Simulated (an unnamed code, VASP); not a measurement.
# Hf3H8: VASP beside the unnamed code

File INCAR:

```
SYSTEM = Hf3H8
ALGO     = Normal         ! electronic algorithm
EDIFF    = 1E-7           ! SCF threshold, eV
EDIFFG   = -0.025         ! ionic threshold
ENCUT    = 500            ! plane-wave cutoff, eV
GGA      = PE             ! functional
GGA_COMPAT= .False.      
IBRION   = 2              ! ionic algorithm
ISIF     = 3              ! what is computed and relaxed
ISMEAR   = 0              ! smearing method
LASPH    = .True.         ! aspherical terms in the spheres
LCHARG   = .False.        ! write CHGCAR
LREAL    = .False.        ! projectors in reciprocal space
LWAVE    = .False.        ! write WAVECAR
NELM     = 120            ! most SCF steps
NELMIN   = 4            
NSW      = 80             ! ionic steps
PREC     = Accurate       ! precision mode
SIGMA    = 0.2            ! smearing width, eV
```

File KPOINTS:

```
k-points
0
Gamma
  6 6 6
  0 0 0
```

POSCAR

```
Hf3H8
1.0
    4.7039212028      0.0117782207     -0.0003210807
    0.0117782207      4.7058032855      0.0175159915
   -0.0003210807      0.0175159915      4.6353490206
Hf H
3 8
Direct
    0.5048857535      0.0041942277     -0.0135250273
    0.0249106193      0.5656583857      0.0343620232
    0.0301266250      0.0252175363      0.5051832340
    0.7503544267      0.7498161250      0.7481385820
    0.2198058053      0.2318266852      0.7497469709
    0.2506829110      0.7268713451      0.2810324141
    0.7522578568      0.2229737251      0.2181767457
    0.7777975874      0.7062611491      0.2327909041
    0.1983717988      0.2385363753      0.2380159984
    0.7131851326      0.2475919331      0.7426236167
    0.2776214836      0.7810525126      0.7634545382
```

Input for the unnamed code:

```yaml
crystal:
  lattice:
    - [4.7039212028, 0.0117782207, -0.0003210807]
    - [0.0117782207, 4.7058032855, 0.0175159915]
    - [-0.0003210807, 0.0175159915, 4.6353490206]
  atoms:
    - { symbol: Hf, position: [0.5048857535, 0.0041942277, -0.0135250273] }
    - { symbol: Hf, position: [0.0249106193, 0.5656583857, 0.0343620232] }
    - { symbol: Hf, position: [0.030126625, 0.0252175363, 0.505183234] }
    - { symbol: H, position: [0.7503544267, 0.749816125, 0.748138582] }
    - { symbol: H, position: [0.2198058053, 0.2318266852, 0.7497469709] }
    - { symbol: H, position: [0.250682911, 0.7268713451, 0.2810324141] }
    - { symbol: H, position: [0.7522578568, 0.2229737251, 0.2181767457] }
    - { symbol: H, position: [0.7777975874, 0.7062611491, 0.2327909041] }
    - { symbol: H, position: [0.1983717988, 0.2385363753, 0.2380159984] }
    - { symbol: H, position: [0.7131851326, 0.2475919331, 0.7426236167] }
    - { symbol: H, position: [0.2776214836, 0.7810525126, 0.7634545382] }
basis:
  ecutwfc: 420
kpoints:
  mp_grid: { grid: [6, 6, 6] }
hamiltonian:
  xc: pbe
scf:
  occupations: { method: gaussian, width: 0.2 }
  lower_state_search: "off"
output:
  forces: true
  stress: true
  eigenvalues: true
relax:
  adjacent_minimum: "off"
  f_tol: 0.025
  max_steps: 60
  cell: { stress_tol: 0.25 }
```

Change from the starting cell: cell x1, atoms moved at random (sigma 0.15 Å) and cell strained at random (1.5 %), then relaxed without symmetry.

Alike in both runs: task relaxation of cell and atoms; functional PBE; k mesh 6 × 6 × 6; occupations gaussian, width 0.2 eV; no spin polarisation.

```csv
,VASP,unnamed code
version,VASP 6.6.1,unnamed code
potentials or method,"VASP PAW PBE potentials, release 64 (Hf_pv, H)","scalar-relativistic, plane waves, PAW"
plane-wave cutoff (eV),500,420
valence electrons in the cell,38,86
```

VASP gave:

| Property | Result |
| --- | --- |
| gap on the k mesh at the Fermi level, each at its own relaxed structure (eV) | none |
| relaxed volume (Å³/atom) | 9.12 |
| relaxed length of the cell vector where the two differ most in proportion (Å) | 4.646 |

Q: What did the unnamed code give for the same quantities?

A: gap on the k mesh at the Fermi level, each at its own relaxed structure (eV): none; relaxed volume (Å³/atom): 9.18; relaxed length of the cell vector where the two differ most in proportion (Å): 4.656.

A gap of «none» marks a metal or a gap that the smearing closes. VASP's potentials hold 38 valence electrons a cell and the unnamed code's 86, so a difference there can come from the potentials and not from the codes.

Spin-orbit coupling is off throughout.

Run times:

|  | VASP | unnamed code |
| --- | --- | --- |
| wall time | not given | 120 s |
| run on | 1 core | 4 threads |
| processor | virtual AMD Turin | Arm Neoverse V1 |
| launch command | `mpirun -np 1 vasp_std > vasp.out` | `dft run input.yaml --threads 4 --pin off --max-ram 8192MiB --backend cpu --events-out ev --progress --plain --runs-dir out` |

Each time is that of a single run on a shared host, so it is rough. The unnamed code's time covers its whole relaxation, of 6 steps. The unnamed code was a development build.
